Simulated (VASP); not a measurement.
# HfBe2Si2 (P-1) in VASP: single point with PBE

Aim: the single point of HfBe2Si2 with PBE.

All numbers are computed with VASP 6.6.1; they aren't measurements. Logs are shortened: lines on timing, memory, paths and dates and some standing lists are left out, and cuts for length are marked.

### Step 1. The cell of the first run

The typed cell holds 5 atoms: a = 3.760 Å, b = 3.772 Å, c = 5.740 Å, α = 93.56°, β = 94.16°, γ = 119.34°.

### Step 2. Single point, PBE

The input, INCAR:

```
ALGO = Fast ; EDIFF = 1E-7
ENCUT = 520 ; GGA = PE
ISIF = 2 ; ISMEAR = 0
LASPH = T ; LCHARG = F
LREAL = F ; LWAVE = F
NBANDS = 19 ; NELM = 80
PREC = Accurate ; SIGMA = 0.1
```

The input, KPOINTS:

```
k-points
0
Gamma
  6 6 4
```

The input, POSCAR:

```
HfBe2Si2
1.0
    3.7601821450      0.0000000000      0.0000000000
   -1.8482866069      3.2880858420      0.0000000000
   -0.4167171984     -0.6434199033      5.6885889944
Hf Be Si
1 2 2
Direct
    0.0000000000      0.0000000000      0.0000000000
    0.5873226261      0.2447965847      0.6933954818
    0.4126773739      0.7552034153      0.3066045182
    0.7473210756      0.4119331520      0.3064623006
    0.2526789244      0.5880668480      0.6935376994
```

Potentials or basis: VASP PAW PBE potentials, release 64 (Hf_pv, Be, Si).

Launch:

```
cat potpaw_PBE.64/Hf_pv/POTCAR potpaw_PBE.64/Be/POTCAR potpaw_PBE.64/Si/POTCAR > POTCAR
mpirun -np 1 vasp_std > vasp.out
```

OUTCAR:

```text
EDIFF = 1E-7
   ENCUT = 520
   GGA = PE
   ISIF = 2
   ISMEAR = 0
   LASPH = T
   LREAL = F
   NELM = 80
   PREC = Accurate

 ion  position               nearest neighbor table
   1  0.000  0.000  0.000-   2 2.75   3 2.75   5 2.75   4 2.75   2 2.76   3 2.76   4 2.79   5 2.79
                             4 2.84   5 2.84   2 2.88   3 2.88
   2  0.587  0.245  0.693-   5 2.16   5 2.18   5 2.20   4 2.39   1 2.75   1 2.76   1 2.88
   3  0.413  0.755  0.307-   4 2.16   4 2.18   4 2.20   5 2.39   1 2.75   1 2.76   1 2.88
   4  0.747  0.412  0.306-   3 2.16   3 2.18   3 2.20   2 2.39   5 2.64   1 2.75   1 2.79   1 2.84

   5  0.253  0.588  0.694-   2 2.16   2 2.18   2 2.20   3 2.39   4 2.64   1 2.75   1 2.79   1 2.84

  LATTYP: Found a triclinic cell.
 ALAT       =     6.6696735237
 B/A-ratio  =     0.8606129776
 C/A-ratio  =     0.9747499213
 COS(alpha) =     0.0059362679
 COS(beta)  =     0.4935066156
 COS(gamma) =     0.8254701535

  Lattice vectors:

 A1 = (   2.2650038053,  -2.6446659387,  -5.6885889944)
 A2 = (   0.4167171984,   0.6434199033,  -5.6885889944)
 A3 = (   5.6084687519,  -3.2880858420,   0.0000000000)

Analysis of symmetry for initial positions (statically):
=====================================================================
 Subroutine PRICEL returns:
 Original cell was already a primitive cell.

 Routine SETGRP: Setting up the symmetry group for a
 triclinic supercell.

 Subroutine GETGRP returns: Found  2 space group operations
 (whereof  2 operations were pure point group operations)
 out of a pool of  2 trial point group operations.

The static configuration has the point symmetry S_2 .

Analysis of symmetry for dynamics (positions and initial velocities):
=====================================================================
 Subroutine PRICEL returns:
 Original cell was already a primitive cell.

 Routine SETGRP: Setting up the symmetry group for a
 triclinic supercell.

 Subroutine GETGRP returns: Found  2 space group operations
 (whereof  2 operations were pure point group operations)
 out of a pool of  2 trial point group operations.

The dynamic configuration has the point symmetry S_2 .

 Subroutine INISYM returns: Found  2 space group operations
 (whereof  2 operations are pure point group operations),
 and found     1 'primitive' translations

----------------------------------------------------------------------------------------

                                     Primitive cell

  volume of cell :      70.3326

  direct lattice vectors                    reciprocal lattice vectors
     3.760182145  0.000000000  0.000000000     0.265944564  0.149491771  0.036390334
    -1.848286607  3.288085842  0.000000000     0.000000000  0.304128313  0.034399077
    -0.416717198 -0.643419903  5.688588994     0.000000000  0.000000000  0.175790517

  length of vectors
     3.760182145  3.771958627  5.740007591     0.307243482  0.306067521  0.175790517

  position of ions in fractional coordinates (direct lattice)
     0.000000000  0.000000000  0.000000000
     0.587322626  0.244796585  0.693395482
     0.412677374  0.755203415  0.306604518
     0.747321076  0.411933152  0.306462301
     0.252678924  0.588066848  0.693537699

  ion indices of the primitive-cell ions
   primitive index   ion index
                 1           1
                 2           2
                 3           3
                 4           4
                 5           5

----------------------------------------------------------------------------------------

 KPOINTS: k-points

Automatic generation of k-mesh.
 Grid dimensions read from file:
 generate k-points for:    6    6    4

 Generating k-lattice:

  Cartesian coordinates                     Fractional coordinates (reciprocal lattice)
     0.044324094  0.024915295  0.006065056     0.166666667  0.000000000  0.000000000
     0.000000000  0.050688052  0.005733179     0.000000000  0.166666667 -0.000000000
     0.000000000  0.000000000  0.043947629     0.000000000  0.000000000  0.250000000

  Length of vectors
     0.051207247  0.051011253  0.043947629

  Shift w.r.t. Gamma in fractional coordinates (k-lattice)
     0.000000000  0.000000000  0.000000000

 Subroutine IBZKPT returns following result:
 ===========================================

 Found     76 irreducible k-points:

 Following reciprocal coordinates:
            Coordinates               Weight
  0.000000  0.000000  0.000000      1.000000
  0.166667  0.000000  0.000000      2.000000
  0.333333  0.000000 -0.000000      2.000000
  0.500000  0.000000  0.000000      1.000000
  0.000000  0.166667 -0.000000      2.000000
  0.166667  0.166667  0.000000      2.000000
[... 16 lines left out ...]
  0.333333  0.000000  0.250000      2.000000
  0.500000  0.000000  0.250000      2.000000
 [... further k-points ...]
   k-points           NKPTS =     76   k-points in BZ     NKDIM =     76   number of bands    NBANDS=     19
   number of dos      NEDOS =    301   number of ions     NIONS =      5
   total plane-waves  NPLWV =  37632
   dimension x,y,z NGX =    28 NGY =   28 NGZ =   48
   dimension x,y,z NGXF=    56 NGYF=   56 NGZF=   96
   ions per type =               1   2   2
   NGX,Y,Z   is equivalent  to a cutoff of  12.38, 12.34, 13.90 a.u.
   NGXF,Y,Z  is equivalent  to a cutoff of  24.76, 24.68, 27.80 a.u.
 SYSTEM =  unknown system
   PREC   = accura    normal or accurate (medium, high low for compatibility)
   ISTART =      0    job   : 0-new  1-cont  2-samecut
   ICHARG =      2    charge: 1-file 2-atom 10-const
   ISPIN  =      1    spin polarized calculation?
   LNONCOLLINEAR =      F non collinear calculations
   LSORBIT =      F    spin-orbit coupling
   LASPH  =      T    aspherical Exc in radial PAW
   ENCUT  =  520.0 eV  38.22 Ry    6.18 a.u.   6.99  7.01 10.67*2*pi/ulx,y,z
   NELM   =     80;   NELMIN=  2; NELMDL= -5     # of ELM steps
   EDIFF  = 0.1E-06   stopping-criterion for ELM
   LREAL  =      F    real-space projection
   EDIFFG = 0.1E-05   stopping-criterion for IOM
   NSW    =      0    number of steps for IOM
   IBRION =     -1    ionic relax: 0-MD 1-quasi-New 2-CG
   NFREE  =      0    steps in history (QN), initial steepest desc. (CG)
   ISIF   =      2    stress and relaxation
   ISYM   =      2    0-nonsym 1-usesym 2-fastsym
   POTIM  = 0.5000    time-step for ionic-motion
   TEBEG  =    0.0;   TEEND  =   0.0 temperature during run
   PSTRESS=    0.0 pullay stress
   NELECT =      22.0000    total number of electrons
   NUPDOWN=      -1.0000    fix difference up-down
   EMIN   =  10.00;   EMAX   =-10.00  energy-range for DOS
   EFERMI =   0.00;   METHOD = LEGACY
   ISMEAR =     0;   SIGMA  =   0.10  broadening in eV -4-tet -1-fermi 0-gaus
   EFERMI_NEDOS =   21; number of points for ismear=-14 and -15
   IALGO  =     68    algorithm
   IMIX   =      4    mixing-type and parameters
     AMIX     =   0.40;   BMIX     =  1.00
     AMIX_MAG =   1.60;   BMIX_MAG =  1.00
  volume/ion in A,a.u.               =      14.07        94.93
  Fermi-wavevector in a.u.,A,eV,Ry     =   1.111297  2.100047 16.802941  1.234981
  Thomas-Fermi vector in A             =   2.247859
   LORBIT       =      0    0 simple, 1 ext, 2 COOP (PROOUT), +10 PAW based schemes
   GGA     = PE    functional components
   LHFCALC =     F    Hartree Fock is set to
   AEXX    =    0.0000 exact exchange contribution
   IVDW    =     0    specifies the selected vdW correction
   LEPSILON=     F    determine dielectric tensor
   LRPA    =     F    only Hartree local field effects (RPA)
 non-spin polarized calculation
 RMM-DIIS sequential band-by-band and
 Gauss-broadening in eV      SIGMA  =   0.10
  energy-cutoff  :      520.00
  volume of cell :       70.33
 maximum number of plane-waves:      1909
   NGX = 13   NGY = 13   NGZ = 21

 number of electron      22.0000001 magnetization

 Free energy of the ion-electron system (eV)
  ---------------------------------------------------
  ext. energy  EPLUGINS =         0.00000000
  ---------------------------------------------------
  free energy    TOTEN  =       -29.37073116 eV

  energy without entropy =      -29.36344272  energy(sigma->0) =      -29.36708694

 E-fermi :   6.9584     XC(G=0): -10.7785

 val. band max:        6.9508272911   @ k =   0.1667   0.1667   0.5000
 cond. band min:       6.9619649831   @ k =   0.3333  -0.1667   0.2500
 fundamental gap:      0.0111376920
 Fermi energy:         6.9583864482

 k-point     1 :       0.0000    0.0000    0.0000
  band No.  band energies     occupation
      1     -24.0429      2.00000
      2     -23.9897      2.00000
      3     -23.9674      2.00000
      4      -4.7998      2.00000
      5      -0.7157      2.00000
      6       0.5466      2.00000
[... 11 lines left out ...]
     18      10.4961      0.00000
     19      11.7041      0.00000

 k-point     2 :       0.1667    0.0000    0.0000
  band No.  band energies     occupation
      1     -24.0405      2.00000
      2     -24.0022      2.00000
      3     -23.9883      2.00000
      4      -4.4419      2.00000
      5      -0.6870      2.00000
      6       1.0410      2.00000
[... 11 lines left out ...]
     18      11.8811      0.00000
     19      12.2651      0.00000

 k-point     3 :       0.3333    0.0000   -0.0000
  band No.  band energies     occupation
      1     -24.0654      2.00000
      2     -24.0206      2.00000
      3     -24.0065      2.00000
      4      -3.4451      2.00000
      5      -0.7312      2.00000
      6       1.5700      2.00000
[... 11 lines left out ...]
     18      12.9624      0.00000
     19      13.4223      0.00000

 k-point     4 :       0.5000    0.0000    0.0000
  band No.  band energies     occupation
      1     -24.0914      2.00000
      2     -24.0179      2.00000
      3     -24.0136      2.00000
      4      -2.3722      2.00000
      5      -1.4483      2.00000
      6       1.4562      2.00000
[... 11 lines left out ...]
     18      12.3861      0.00000
     19      13.0498      0.00000

 k-point     5 :       0.0000    0.1667   -0.0000
  band No.  band energies     occupation
      1     -24.0404      2.00000
      2     -24.0166      2.00000
      3     -23.9738      2.00000
      4      -4.4576      2.00000
      5      -0.6651      2.00000
      6       1.0181      2.00000
[... 11 lines left out ...]
     18      11.8115      0.00000
     19      12.1951      0.00000

 k-point     6 :       0.1667    0.1667    0.0000
  band No.  band energies     occupation
      1     -24.0553      2.00000
      2     -24.0245      2.00000
      3     -23.9963      2.00000
      4      -3.7925      2.00000
      5      -0.6203      2.00000
      6       1.8810      2.00000
[... 11 lines left out ...]
     18      12.8068      0.00000
     19      13.3741      0.00000

 k-point     7 :       0.3333    0.1667    0.0000
  band No.  band energies     occupation
      1     -24.0793      2.00000
      2     -24.0270      2.00000
      3     -24.0165      2.00000
      4      -2.6435      2.00000
      5      -0.9126      2.00000
      6       1.4765      2.00000
[... 11 lines left out ...]
     18      12.7468      0.00000
     19      13.5430      0.00000

 k-point     8 :       0.5000    0.1667    0.0000
  band No.  band energies     occupation
      1     -24.0769      2.00000
      2     -24.0313      2.00000
      3     -24.0164      2.00000
      4      -2.5483      2.00000
      5      -1.0723      2.00000
      6       1.5835      2.00000
[... 256 lines left out ...]
 k-point    20 :       0.5000    0.5000   -0.0000
  band No.  band energies     occupation
      1     -24.0964      2.00000
      2     -24.0302      2.00000
      3     -24.0020      2.00000
      4      -2.3225      2.00000
      5      -1.4432      2.00000
      6       1.0349      2.00000
[... 11 lines left out ...]
     18      12.2697      0.00000
     19      14.5193      0.00000

 k-point    21 :       0.0000    0.0000    0.2500
  band No.  band energies     occupation
      1     -24.0432      2.00000
      2     -23.9897      2.00000
      3     -23.9674      2.00000
      4      -4.5396      2.00000
      5      -1.9985      2.00000
      6       2.2169      2.00000
[... 11 lines left out ...]
     18      11.0238      0.00000
     19      11.5007      0.00000

 k-point    22 :       0.1667    0.0000    0.2500
  band No.  band energies     occupation
      1     -24.0408      2.00000
      2     -24.0022      2.00000
      3     -23.9883      2.00000
      4      -4.1398      2.00000
      5      -1.8889      2.00000
      6       2.5654      2.00000
[... 11 lines left out ...]
     18      12.0087      0.00000
     19      12.7804      0.00000

 k-point    23 :       0.3333    0.0000    0.2500
  band No.  band energies     occupation
      1     -24.0654      2.00000
      2     -24.0208      2.00000
      3     -24.0065      2.00000
      4      -3.2008      2.00000
      5      -1.2099      2.00000
      6       0.9682      2.00000
[... 11 lines left out ...]
     18      12.0995      0.00000
     19      13.9970      0.00000

 k-point    24 :       0.5000    0.0000    0.2500
  band No.  band energies     occupation
      1     -24.0913      2.00000
      2     -24.0181      2.00000
      3     -24.0136      2.00000
      4      -2.1877      2.00000
      5      -1.4951      2.00000
      6       0.8451      2.00000
[... 11 lines left out ...]
     18      12.5770      0.00000
     19      13.6804      0.00000

 [... further k-points ...]
[... 5 lines left out ...]
  --------------------------------------------------------------------------------------
  -------------------------------------------------------------------------------------
  Total        0.2313433      0.5713790     -0.3228875     -0.1008182      0.1592516      0.1453979
  in kB        5.2700027     13.0160213     -7.3553809     -2.2966407      3.6277544      3.3121670
  external PRESSURE =       3.6435477 kB  Pullay stress =       0.0000000 kB

 VOLUME and BASIS-vectors are now :
 -----------------------------------------------------------------------------
  energy-cutoff  :      520.00
  volume of cell :       70.33
      direct lattice vectors                 reciprocal lattice vectors
     3.760182145  0.000000000  0.000000000     0.265944564  0.149491771  0.036390334
    -1.848286607  3.288085842  0.000000000     0.000000000  0.304128313  0.034399077
    -0.416717198 -0.643419903  5.688588994     0.000000000  0.000000000  0.175790517

 POSITION                                       TOTAL-FORCE (eV/Angst)
 -----------------------------------------------------------------------------------
      0.00000      0.00000      0.00000        -0.000000     -0.000000      0.000000
      1.46704      0.35877      3.94444        -0.019485      0.176242     -0.062369
      0.02814      2.28590      1.74415         0.019485     -0.176242      0.062369
      1.92098      1.15729      1.74334         0.013118      0.003611     -0.001405
     -0.42581      1.48738      3.94525        -0.013118     -0.003611      0.001405
 -----------------------------------------------------------------------------------
    total drift:                               -0.000000     -0.000000      0.000000

  FREE ENERGIE OF THE ION-ELECTRON SYSTEM (eV)
  ---------------------------------------------------
  free  energy   TOTEN  =       -29.3707311628 eV

  energy  without entropy=      -29.3634427171  energy(sigma->0) =      -29.36708694
```

It took 86 s on 1 thread of Intel Xeon Platinum 8559C (Emerald Rapids), shared host; peak memory 0.26 GiB.

Results:

```
Free energy            : -29.3707 eV
Pressure               : 0.4 GPa
Largest force          : 0.188 eV/Å
Band gap on the k mesh : zero (bands 11 and 12 overlap by 0.87 eV)
```

Forces on the atoms (eV/Å):
```
Hf   0.000  0.000  0.000
Be  -0.019  0.176 -0.062
Be   0.019 -0.176  0.062
Si   0.013  0.004 -0.001
Si  -0.013 -0.004  0.001
```

Caveat: spin-orbit coupling is left out, which moves the levels of the heavy elements.
